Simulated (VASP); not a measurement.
# Ti6C in VASP: a series of runs

The runs below take Ti6C through single point, relaxation of the atoms, with PBE.

Program: VASP 6.6.1. These are calculated values, not measurements. Logs are shortened: lines on timing, memory, paths and dates and some standing lists are left out, and cuts for length are marked.

### 1 The cell of the first run

The cell holds a slab with vacuum, 7 atoms: a = 4.604 Å, b = 4.604 Å, c = 19.997 Å, α = 90.00°, β = 90.00°, γ = 120.00°.

### 2 Single point, PBE

File INCAR:

```
ALGO = Normal ; DIPOL = 0.5 0.5 0.339
EDIFF = 1E-7 ; ENCUT = 520
GGA = PE ; IDIPOL = 3
ISIF = 2 ; ISMEAR = 0
LASPH = T ; LCHARG = F
LDIPOL = T ; LREAL = F
LWAVE = F ; NBANDS = 47
NELM = 80 ; PREC = Accurate
SIGMA = 0.1
```

File KPOINTS:

```
k-points
0
Gamma
  6 6 1
```

File POSCAR:

```
Ti6C
1.0
    4.6037402166      0.0000000000      0.0000000000
   -2.3018701083      3.9869559800      0.0000000000
    0.0000000000      0.0000000000     19.9968207969
Ti C
6 1
Direct
    0.6666666666      0.3333333333      0.2000317971
    0.3333333333      0.6666666667      0.2470259940
    0.0000000000      0.0000000000      0.2940201911
    0.6666666666      0.3333333333      0.3353091166
    0.3333333333      0.6666666667      0.3717707096
    0.0000000000      0.0000000000      0.4249085834
    0.1111111111      0.2222222222      0.4992834054
```

Potentials or basis: VASP PAW PBE potentials, release 64 (Ti_sv, C).

The run is started by

```console
cat potpaw_PBE.64/Ti_sv/POTCAR potpaw_PBE.64/C/POTCAR > POTCAR
mpirun -np 1 vasp_std > vasp.out
```

OUTCAR:

```text
EDIFF = 1E-7
   ENCUT = 520
   GGA = PE
   ISIF = 2
   ISMEAR = 0
   LASPH = T
   LREAL = F
   NELM = 80
   PREC = Accurate

 ion  position               nearest neighbor table
   1  0.667  0.333  0.200-   4 2.71   2 2.82   2 2.82   2 2.82
   2  0.333  0.667  0.247-   5 2.49   1 2.82   1 2.82   1 2.82   3 2.82   3 2.82   3 2.82
   3  0.000  0.000  0.294-   6 2.62   4 2.78   4 2.78   4 2.78   2 2.82   2 2.82   2 2.82
   4  0.667  0.333  0.335-   1 2.71   5 2.76   5 2.76   5 2.76   3 2.78   3 2.78   3 2.78
   5  0.333  0.667  0.372-   2 2.49   4 2.76   4 2.76   4 2.76   6 2.86   6 2.86   6 2.86
   6  0.000  0.000  0.425-   7 1.73   3 2.62   5 2.86   5 2.86   5 2.86
   7  0.111  0.222  0.499-   6 1.73

  LATTYP: Found a hexagonal cell.
 ALAT       =     4.6037402166
 C/A-ratio  =     4.3436032131

  Lattice vectors:

 A1 = (   4.6037402166,   0.0000000000,   0.0000000000)
 A2 = (  -2.3018701083,   3.9869559800,   0.0000000000)
 A3 = (   0.0000000000,   0.0000000000,  19.9968207969)

Analysis of symmetry for initial positions (statically):
=====================================================================
 Subroutine PRICEL returns:
 Original cell was already a primitive cell.

 Routine SETGRP: Setting up the symmetry group for a
 hexagonal supercell.

 Subroutine GETGRP returns: Found  2 space group operations
 (whereof  2 operations were pure point group operations)
 out of a pool of 24 trial point group operations.

The static configuration has the point symmetry C_1h.

Analysis of symmetry for dynamics (positions and initial velocities):
=====================================================================
 Subroutine PRICEL returns:
 Original cell was already a primitive cell.

 Routine SETGRP: Setting up the symmetry group for a
 hexagonal supercell.

 Subroutine GETGRP returns: Found  2 space group operations
 (whereof  2 operations were pure point group operations)
 out of a pool of 24 trial point group operations.

The dynamic configuration has the point symmetry C_1h.

 Subroutine INISYM returns: Found  2 space group operations
 (whereof  2 operations are pure point group operations),
 and found     1 'primitive' translations

----------------------------------------------------------------------------------------

                                     Primitive cell

  volume of cell :     367.0398
[... 95 lines left out ...]
   POTIM  = 0.5000    time-step for ionic-motion
   TEBEG  =    0.0;   TEEND  =   0.0 temperature during run
   PSTRESS=    0.0 pullay stress
   NELECT =      76.0000    total number of electrons
   NUPDOWN=      -1.0000    fix difference up-down
   EMIN   =  10.00;   EMAX   =-10.00  energy-range for DOS
   EFERMI =   0.00;   METHOD = LEGACY
   ISMEAR =     0;   SIGMA  =   0.10  broadening in eV -4-tet -1-fermi 0-gaus
   EFERMI_NEDOS =   21; number of points for ismear=-14 and -15
   IALGO  =     38    algorithm
   IMIX   =      4    mixing-type and parameters
     AMIX     =   0.40;   BMIX     =  1.00
     AMIX_MAG =   1.60;   BMIX_MAG =  1.00
  volume/ion in A,a.u.               =      52.43       353.84
  Fermi-wavevector in a.u.,A,eV,Ry     =   0.968519  1.830236 12.762669  0.938030
  Thomas-Fermi vector in A             =   2.098495
   LORBIT       =      0    0 simple, 1 ext, 2 COOP (PROOUT), +10 PAW based schemes
   GGA     = PE    functional components
   LHFCALC =     F    Hartree Fock is set to
   AEXX    =    0.0000 exact exchange contribution
   IVDW    =     0    specifies the selected vdW correction
   LEPSILON=     F    determine dielectric tensor
   LRPA    =     F    only Hartree local field effects (RPA)
 non-spin polarized calculation
 Gauss-broadening in eV      SIGMA  =   0.10
  energy-cutoff  :      520.00
  volume of cell :      367.04
 maximum number of plane-waves:      9981
 NGX is ok and might be reduce to    36

 number of electron      75.9999981 magnetization

 dipolmoment           0.000000      0.000000      0.294375 electrons x Angstroem

 Free energy of the ion-electron system (eV)
  ---------------------------------------------------
  ext. energy  EPLUGINS =         0.00000000
  ---------------------------------------------------
  free energy    TOTEN  =       -46.76592509 eV

  energy without entropy =      -46.70443735  energy(sigma->0) =      -46.73518122

 E-fermi :  -0.8469     XC(G=0):  -4.5952

 val. band max:       -0.8773531265   @ k =   0.5000   0.3333   0.0000
 cond. band min:      -0.8456476651   @ k =   0.0000   0.0000   0.0000
 fundamental gap:      0.0317054614
 Fermi energy:        -0.8469336096

 k-point     1 :       0.0000    0.0000    0.0000
  band No.  band energies     occupation
      1     -57.9646      2.00000
      2     -57.4609      2.00000
      3     -57.3511      2.00000
      4     -57.2969      2.00000
      5     -57.1605      2.00000
      6     -56.8433      2.00000
[... 639 lines left out ...]
     46       0.4310      0.00000
     47       0.5795      0.00000

------------------------ aborting loop because EDIFF is reached ----------------------------------------

 vacuum level on the upper side and lower side of the slab       (xc-potential included)         1.402        -1.444

  FORCE on cell =-STRESS in cart. coord.  units (eV):
  Direction    XX          YY          ZZ          XY          YZ          ZX
  --------------------------------------------------------------------------------------
  -------------------------------------------------------------------------------------
  Total       -1.0289934     -1.7710034     -0.0705236      0.0000000      3.3953919      0.0000000
  in kB       -4.4916919     -7.7306636     -0.3078448      0.0000000     14.8213336      0.0000000
  external PRESSURE =      -4.1767334 kB  Pullay stress =       0.0000000 kB

 VOLUME and BASIS-vectors are now :
 -----------------------------------------------------------------------------
  energy-cutoff  :      520.00
  volume of cell :      367.04
      direct lattice vectors                 reciprocal lattice vectors
     4.603740217  0.000000000  0.000000000     0.217214689  0.125408959  0.000000000
    -2.301870108  3.986955980  0.000000000     0.000000000  0.250817918  0.000000000
     0.000000000  0.000000000 19.996820797     0.000000000  0.000000000  0.050007949

 POSITION                                       TOTAL-FORCE (eV/Angst)
 -----------------------------------------------------------------------------------
      2.30187      1.32899      4.00000        -0.000000      0.093747     -0.145150
     -0.00000      2.65797      4.93973        -0.000000     -0.016516      0.723340
      0.00000      0.00000      5.87947        -0.000000     -0.001679     -0.454620
      2.30187      1.32899      6.70512        -0.000000     -0.019506     -0.803627
     -0.00000      2.65797      7.43423         0.000000     -0.593884      0.858709
      0.00000      0.00000      8.49682        -0.000000     -1.538712     -0.281962
      0.00000      0.88599      9.98408         0.000000      2.076549      0.103310
 -----------------------------------------------------------------------------------
    total drift:                                0.000001      0.000020      0.000242

  FREE ENERGIE OF THE ION-ELECTRON SYSTEM (eV)
  ---------------------------------------------------
  free  energy   TOTEN  =       -46.7659250854 eV

  energy  without entropy=      -46.7044373511  energy(sigma->0) =      -46.73518122

 vacuum level on the upper side and lower side of the slab         5.415         2.450
```

OSZICAR:

```text
N       E                     dE             d eps       ncg     rms          rms(c)
DAV:   1     0.886036149621E+03    0.88604E+03   -0.40667E+04  1526   0.155E+03
DAV:   2     0.737453250730E+02   -0.81229E+03   -0.79519E+03  1307   0.490E+02
DAV:   3    -0.357764032182E+02   -0.10952E+03   -0.10616E+03  2004   0.156E+02
DAV:   4    -0.570919424492E+02   -0.21316E+02   -0.21020E+02  1892   0.580E+01
[... 26 lines left out ...]
DAV:  31    -0.467659220046E+02   -0.59041E-05   -0.36061E-07  1072   0.187E-03    0.962E-04
DAV:  32    -0.467659242048E+02   -0.22002E-05   -0.17612E-07  1085   0.192E-03    0.482E-04
DAV:  33    -0.467659247265E+02   -0.52162E-06   -0.30122E-08   864   0.983E-04    0.295E-04
DAV:  34    -0.467659250616E+02   -0.33516E-06   -0.47144E-08   935   0.771E-04    0.136E-04
DAV:  35    -0.467659250854E+02   -0.23756E-07   -0.70889E-09   842   0.486E-04
   1 F= -.46765925E+02 E0= -.46735181E+02  d E =-.614877E-01
```

stdout:

```text
POSCAR found type information on POSCAR TiC
 POSCAR found :  2 types and       7 ions
 scaLAPACK will be used
 LDA part: xc-table for (Slater+PW92), standard interpolation
 POSCAR, INCAR and KPOINTS ok, starting setup
 FFT: planning ... GRIDC
 FFT: planning ... GRID_SOFT
 FFT: planning ... GRID
 WAVECAR not read
 entering main loop
```

It took 24 min on 1 thread of AMD EPYC, shared host; peak memory 0.49 GiB.

Results:

| Item | Value |
| --- | --- |
| Free energy | -46.7659 eV |
| Largest force | 2.079 eV/Å |
| Band gap on the k mesh | zero (bands 38 and 39 overlap by 0.19 eV) |

Forces on the atoms (eV/Å):
```
Ti   0.000  0.094 -0.145
Ti   0.000 -0.017  0.723
Ti   0.000 -0.002 -0.455
Ti   0.000 -0.020 -0.804
Ti   0.000 -0.594  0.859
Ti   0.000 -1.539 -0.282
C    0.000  2.077  0.103
```

### 3 Single point, PBE

File INCAR:

```
SYSTEM = Ti6C
  PREC = Accurate
  ENCUT = 520
  EDIFF = 1E-6
  ISMEAR = 0
  SIGMA = 0.1
  LREAL = .FALSE.
  LASPH = .TRUE.
  NELM = 60
  ALGO = Normal
  ISIF = 2
  LWAVE = .FALSE.
  LCHARG = .FALSE.
  LDIPOL = .TRUE.
  IDIPOL = 3
  DIPOL = 0.5 0.5 0.339
  GGA = PE
  NBANDS = 47
```

File KPOINTS:

```
Automatic mesh
0
G
  6 6 1
  0 0 0
```

File POSCAR:

```
Ti6C
1.0
    4.6037402166      0.0000000000      0.0000000000
   -2.3018701083      3.9869559800      0.0000000000
    0.0000000000      0.0000000000     19.9968207969
Ti C
6 1
Direct
    0.6666666667      0.3333333333      0.2000317971
    0.3333333333      0.6666666666      0.2470259940
    0.0000000000      0.0000000000      0.2940201911
    0.6666666667      0.3333333333      0.3353091166
    0.3333333333      0.6666666666      0.3717707096
    0.0000000000      0.0000000000      0.4249085834
    0.2222222222      0.1111111111      0.4996838397
```

Potentials or basis: VASP PAW PBE potentials, release 64 (Ti_sv, C).

The run is started by

```console
cat potpaw_PBE.64/Ti_sv/POTCAR potpaw_PBE.64/C/POTCAR > POTCAR
mpirun -np 1 vasp_std > vasp.out
```

It took 23 min on 1 thread of AMD EPYC, shared host; peak memory 0.49 GiB.

Results (log left out):

- Free energy: -46.6890 eV
- Largest force: 1.778 eV/Å
- Band gap on the k mesh: zero (bands 38 and 39 overlap by 0.24 eV)

Forces on the atoms (eV/Å):
```
Ti  -0.023 -0.013 -0.154
Ti   0.061  0.035  0.694
Ti  -0.019 -0.011 -0.435
Ti  -0.056 -0.032 -0.680
Ti  -0.122 -0.070  0.796
Ti  -1.378 -0.796 -0.324
C    1.538  0.888  0.102
```

Levels at points of the mesh, in eV from the Fermi level:
```tsv
k point	band 34	band 35	band 36	band 37	band 38	band 39	band 40	band 41	band 42	band 43
(0.00, 0.00, 0.00)	-0.54	-0.53	-0.37	-0.30	-0.24	-0.09	-0.03	0.31	0.55	0.62
(0.50, 0.00, 0.00)	-0.70	-0.44	-0.36	-0.23	-0.16	-0.12	0.07	0.15	0.43	0.61
(0.00, 0.50, 0.00)	-0.75	-0.53	-0.45	-0.22	-0.06	0.03	0.20	0.31	0.55	0.61
```

### 4 Relaxation of the atoms, PBE

File INCAR:

```
PREC     = Accurate       # precision mode
ENCUT    = 520            # plane-wave cutoff, eV
EDIFF    = 1E-6           # SCF threshold, eV
ISMEAR   = 0              # smearing method
SIGMA    = 0.1            # smearing width, eV
LREAL    = F              # projectors in reciprocal space
LASPH    = T              # aspherical terms in the spheres
NELM     = 60             # most SCF steps
ALGO     = Fast           # electronic algorithm
ISIF     = 2              # what is computed and relaxed
LWAVE    = F              # write WAVECAR
LCHARG   = F              # write CHGCAR
LDIPOL   = T            
IDIPOL   = 3            
DIPOL    = 0.5 0.5 0.340
GGA      = PE             # functional
IBRION   = 2              # ionic algorithm
NSW      = 36             # ionic steps
EDIFFG   = -0.025         # ionic threshold
KPAR     = 4
```

File KPOINTS:

```
Automatic mesh
0
Gamma
  6 6 1
```

File POSCAR:

```
Ti6C
1.0
    4.6037402166      0.0000000000      0.0000000000
   -2.3018701083      3.9869559800      0.0000000000
    0.0000000000      0.0000000000     19.9968207969
Ti C
6 1
Selective dynamics
Direct
    0.6666666667      0.3333333333      0.2000317971  F F F
    0.3333333333      0.6666666667      0.2470259940  F F F
    0.0000000000      0.0000000000      0.2940201911  F F F
    0.6666666667      0.3333333333      0.3353091166  F F F
    0.3333333333      0.6666666667      0.3717707096  F F F
    0.0000000000      0.0000000000      0.4249085834  F F F
    0.2222222222      0.1111111111      0.5099220971  F F T
```

Potentials or basis: VASP PAW PBE potentials, release 64 (Ti_sv, C).

The run is started by

```console
cat potpaw_PBE.64/Ti_sv/POTCAR potpaw_PBE.64/C/POTCAR > POTCAR
mpirun -np 4 vasp_std > vasp.out
```

OUTCAR:

```text
PREC = Accurate
   ENCUT = 520
   EDIFF = 1E-6
   ISMEAR = 0
   LREAL = F
   LASPH = T
   NELM = 60
   ISIF = 2
   GGA = PE
   IBRION = 2
   NSW = 36
   EDIFFG = -0.025

 ion  position               nearest neighbor table
   1  0.667  0.333  0.200-   4 2.71   2 2.82   2 2.82   2 2.82
   2  0.333  0.667  0.247-   5 2.49   1 2.82   1 2.82   1 2.82   3 2.82   3 2.82   3 2.82
   3  0.000  0.000  0.294-   6 2.62   4 2.78   4 2.78   4 2.78   2 2.82   2 2.82   2 2.82
   4  0.667  0.333  0.335-   1 2.71   5 2.76   5 2.76   5 2.76   3 2.78   3 2.78   3 2.78
   5  0.333  0.667  0.372-   2 2.49   4 2.76   4 2.76   4 2.76   6 2.86   6 2.86   6 2.86
   6  0.000  0.000  0.425-   7 1.92   3 2.62   5 2.86   5 2.86   5 2.86
   7  0.222  0.111  0.510-   6 1.92

  LATTYP: Found a hexagonal cell.
 ALAT       =     4.6037402166
 C/A-ratio  =     4.3436032131

  Lattice vectors:

[... 372 lines left out ...]

 val. band max:       -0.8836655925   @ k =   0.5000   0.3333   0.0000
 cond. band min:      -0.8605226368   @ k =   0.0000   0.1667   0.0000
 fundamental gap:      0.0231429557
 Fermi energy:        -0.8742908671

 k-point     1 :       0.0000    0.0000    0.0000
  band No.  band energies     occupation
      1     -58.0003      2.00000
      2     -57.4654      2.00000
      3     -57.3418      2.00000
      4     -57.3174      2.00000
      5     -57.1704      2.00000
      6     -56.8314      2.00000
[... 613 lines left out ...]
     44      -0.1546      0.00000
     45       0.0844      0.00000

------------------------ aborting loop because EDIFF is reached ----------------------------------------

 vacuum level on the upper side and lower side of the slab       (xc-potential included)         1.270        -1.581

  FORCE on cell =-STRESS in cart. coord.  units (eV):
  Direction    XX          YY          ZZ          XY          YZ          ZX
  --------------------------------------------------------------------------------------
  -------------------------------------------------------------------------------------
  Total       -0.9858214     -2.1259286     -0.2911512      0.9873618      1.3723853      2.3770343
  in kB       -4.3032404     -9.2799590     -1.2709132      4.3099647      5.9906429     10.3760683
  external PRESSURE =      -4.9513708 kB  Pullay stress =       0.0000000 kB
[... 22 lines left out ...]
  FREE ENERGIE OF THE ION-ELECTRON SYSTEM (eV)
  ---------------------------------------------------
  free  energy   TOTEN  =       -46.6893345076 eV

  energy  without entropy=      -46.6251764316  energy(sigma->0) =      -46.65725547

 reached required accuracy - stopping structural energy minimisation

 vacuum level on the upper side and lower side of the slab         5.285         2.352
```

OSZICAR:

```text
N       E                     dE             d eps       ncg     rms          rms(c)
DAV:   1     0.882375700342E+03    0.88238E+03   -0.40959E+04  1458   0.162E+03
DAV:   2     0.764861116596E+02   -0.80589E+03   -0.79230E+03  1218   0.510E+02
DAV:   3    -0.334257208446E+02   -0.10991E+03   -0.10697E+03  1900   0.161E+02
DAV:   4    -0.559755379700E+02   -0.22550E+02   -0.22186E+02  1852   0.602E+01
[... 175 lines left out ...]
RMM:   5    -0.466893591980E+02   -0.41456E-04   -0.31691E-04  1566   0.613E-02    0.509E-02
RMM:   6    -0.466893623653E+02   -0.31673E-05   -0.21530E-04  1556   0.666E-02    0.452E-02
RMM:   7    -0.466893326459E+02    0.29719E-04   -0.40615E-05  1400   0.357E-02    0.101E-02
RMM:   8    -0.466893340718E+02   -0.14259E-05   -0.22169E-05  1236   0.140E-02    0.591E-03
RMM:   9    -0.466893345076E+02   -0.43577E-06   -0.88006E-06  1159   0.101E-02
   5 F= -.46689335E+02 E0= -.46657255E+02  d E =-.227812E+00
```

It took 32 min on 4 MPI ranks of Oxide Virtual Turin-like, shared host; peak memory 0.57 GiB.

Results:

```
Free energy               : -46.6893 eV
Energy gained by relaxing : 32.5 meV/atom
Ionic steps               : 5
Band gap on the k mesh    : zero (bands 38 and 39 overlap by 0.24 eV)
```

Step by step:
```csv
step,energy change (eV),largest force on free atoms (eV/Å),pressure (GPa)
1,0.0000,1.9689,-1.36
2,-0.1585,1.2462,-0.97
3,-0.2251,0.2706,-0.60
4,-0.2277,0.0650,-0.48
5,-0.2278,0.0041,-0.50
```

Final structure:
```yaml
crystal:
  lattice:
    - [4.60374, 0.00000, 0.00000]
    - [-2.30187, 3.98696, 0.00000]
    - [0.00000, 0.00000, 19.99682]
  atoms:
    - { symbol: Ti, position: [0.66667, 0.33333, 0.20003] }
    - { symbol: Ti, position: [0.33333, 0.66667, 0.24703] }
    - { symbol: Ti, position: [0.00000, 0.00000, 0.29402] }
    - { symbol: Ti, position: [0.66667, 0.33333, 0.33531] }
    - { symbol: Ti, position: [0.33333, 0.66667, 0.37177] }
    - { symbol: Ti, position: [0.00000, 0.00000, 0.42491] }
    - { symbol: C, position: [0.22222, 0.11111, 0.50004] }
```

### 5 The runs side by side

```tsv
task	cell	atoms held fixed (from 0)	atoms held along some axes (from 0)	gap on the mesh (eV)	largest force (eV/Å)
single point	a = 4.604, b = 4.604, c = 19.997 Å, angles 90.0, 90.0, 120.0°, 7 atoms, atomic positions A	-	-	none	2.08
single point	a = 4.604, b = 4.604, c = 19.997 Å, angles 90.0, 90.0, 120.0°, 7 atoms, atomic positions B	-	-	none	1.78
relaxation of the atoms	atoms relaxed from a = 4.604, b = 4.604, c = 19.997 Å, angles 90.0, 90.0, 120.0°, 7 atoms, atomic positions C	[0, 1, 2, 3, 4, 5]	atom 6 along a and b	none	-
```

Alike in all rows: level PBE; potentials or basis VASP PAW PBE potentials, release 64 (Ti_sv, C); no spin polarisation; k mesh 6 × 6 × 1; cutoff (eV) 520; smearing gaussian 0.1 eV.

Total energies depend on the potentials used, so only differences within one code and one set of settings carry meaning.

The gap in the log of VASP goes by the Fermi energy; the results here count the filled bands.